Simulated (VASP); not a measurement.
Wanted: the native input for a VASP 6.6.1 run.

```yaml
Task: single point
Functional: revPBE
Dispersion: D3(BJ)
Potentials_or_basis: VASP PAW PBE potentials, release 64 (Ga_d, N)
Cutoff: 520 eV
k_mesh: 1 × 1 × 1
Occupations: gaussian, width 0.03 eV
Spin: no spin polarisation
Dipole_correction: no
Further_INCAR_settings: LREAL = Auto; ALGO = Normal; EDIFF = 1e-06; NBANDS = 366; NELMDL = -8
```

The structure of GaN lies in POSCAR:

```
GaN
1.0
    9.5670000000      0.0000000000      0.0000000000
    0.0000000000     10.3700000000      0.0000000000
    0.0000000000      0.0000000000     21.9440950296
Ga N
36 36
Direct
    0.1666666700      0.0000000000      0.1139258600
    0.0000000000      0.2500000000      0.1558772400
    0.0000020800      0.0062096500      0.2415676000
    0.1666682800      0.2570500500      0.2812766700
    0.1666769900      0.0041944600      0.3711771700
    0.0000083200      0.2710041100      0.3973162500
    0.1666666700      0.5000000000      0.1139258600
    0.0000000000      0.7500000000      0.1558772400
    0.0000050500      0.5062103500      0.2415629700
    0.1666629900      0.7570261100      0.2812818000
    0.1666563700      0.5041975400      0.3711939300
   -0.0000058200      0.7710942600      0.3973355800
    0.5000000000      0.0000000000      0.1139258600
    0.3333333300      0.2500000000      0.1558772400
    0.3333362100      0.0062093400      0.2415680900
    0.5000031000      0.2570341000      0.2812759700
    0.5000143500      0.0042007300      0.3711919300
    0.3333378900      0.2710411200      0.3973158500
    0.5000000000      0.5000000000      0.1139258600
    0.3333333300      0.7500000000      0.1558772400
    0.3333346700      0.5062144700      0.2415636400
    0.5000014700      0.7570449700      0.2812751100
    0.4999987500      0.5041952400      0.3711765600
    0.3333376000      0.7710542600      0.3973232000
    0.8333333300      0.0000000000      0.1139258600
    0.6666666700      0.2500000000      0.1558772400
    0.6666724600      0.0062096900      0.2415683400
    0.8333347800      0.2570426800      0.2812762500
    0.8333220600      0.0041984200      0.3711855900
    0.6666753300      0.2710839100      0.3973208400
    0.8333333300      0.5000000000      0.1139258600
    0.6666666700      0.7500000000      0.1558772400
    0.6666735700      0.5062148400      0.2415614400
    0.8333388600      0.7570345200      0.2812790400
    0.8333570300      0.5041925700      0.3711823400
    0.6666670100      0.7710162700      0.3973224600
    0.1666666700      0.1885000000      0.1139258600
    0.0000000000      0.4385000000      0.1558772400
    0.0000022600      0.1933114000      0.2426857000
    0.1666707700      0.4445952700      0.2822241900
    0.1666783300      0.1918399000      0.3686484100
    0.0000059300      0.4451968400      0.4085408100
    0.1666666700      0.6885000000      0.1139258600
    0.0000000000      0.9385000000      0.1558772400
    0.0000001000      0.6933106800      0.2426833900
    0.1666680900      0.9445738300      0.2822207300
    0.1666500800      0.6918598700      0.3686715200
    0.0000031200      0.9452982700      0.4085588800
    0.5000000000      0.1885000000      0.1139258600
    0.3333333300      0.4385000000      0.1558772400
    0.3333340900      0.1933123800      0.2426851700
    0.5000069200      0.4445815200      0.2822164200
    0.5000158500      0.1918594800      0.3686607800
    0.3333356600      0.4452342300      0.4085326700
    0.5000000000      0.6885000000      0.1139258600
    0.3333333300      0.9385000000      0.1558772400
    0.3333324500      0.6933128900      0.2426851400
    0.5000052500      0.9445877000      0.2822205100
    0.4999907200      0.6918450200      0.3686541200
    0.3333456500      0.9452513100      0.4085453200
    0.8333333300      0.1885000000      0.1139258600
    0.6666666700      0.4385000000      0.1558772400
    0.6666705700      0.1933134100      0.2426822800
    0.8333361000      0.4445891800      0.2822203800
    0.8333195600      0.1918519300      0.3686543100
    0.6666746700      0.4452772600      0.4085421900
    0.8333333300      0.6885000000      0.1139258600
    0.6666666700      0.9385000000      0.1558772400
    0.6666682300      0.6933112000      0.2426850600
    0.8333393800      0.9445802700      0.2822199700
    0.8333543000      0.6918475400      0.3686635000
    0.6666706800      0.9452123100      0.4085393600
```

These files were run (other wordings do the same):

INCAR

```
SYSTEM = GaN
PREC     = Accurate       ! precision mode
ENCUT    = 520            ! plane-wave cutoff, eV
EDIFF    = 1E-6           ! SCF threshold, eV
ISMEAR   = 0              ! smearing method
SIGMA    = 0.03           ! smearing width, eV
LREAL    = Auto         
LASPH    = .TRUE.         ! aspherical terms in the spheres
NELM     = 120            ! most SCF steps
ALGO     = Normal         ! electronic algorithm
ISIF     = 2              ! what is computed and relaxed
LWAVE    = .FALSE.        ! write WAVECAR
LCHARG   = .TRUE.         ! write CHGCAR
GGA      = RE             ! functional
IVDW     = 12             ! dispersion correction
LELF     = .TRUE.         ! ELF
LVHAR    = .TRUE.       
NBANDS   = 366            ! bands
GGA_COMPAT= .FALSE.      
NELMDL   = -8
```

KPOINTS

```
regular mesh
0
G
  1 1 1
  0 0 0
```

Potentials or basis: VASP PAW PBE potentials, release 64 (Ga_d, N).

Launch:

```console
$ cat potpaw_PBE.64/Ga_d/POTCAR potpaw_PBE.64/N/POTCAR > POTCAR
$ mpirun -np 1 vasp_gam > vasp.out
```

It gave:

* Largest force: 2.435 eV/Å
* Band gap on the k mesh: 0.72 eV
* Dispersion energy per atom: -0.374 eV

Caveat: the k points lie up to 0.66 Å⁻¹ apart; the PAW data sets were made with another functional, which shifts forces and pressure a little.

It took 78 min on 1 thread of Intel Xeon 8259CL, with other jobs on the host, peak memory 1.6 GiB.
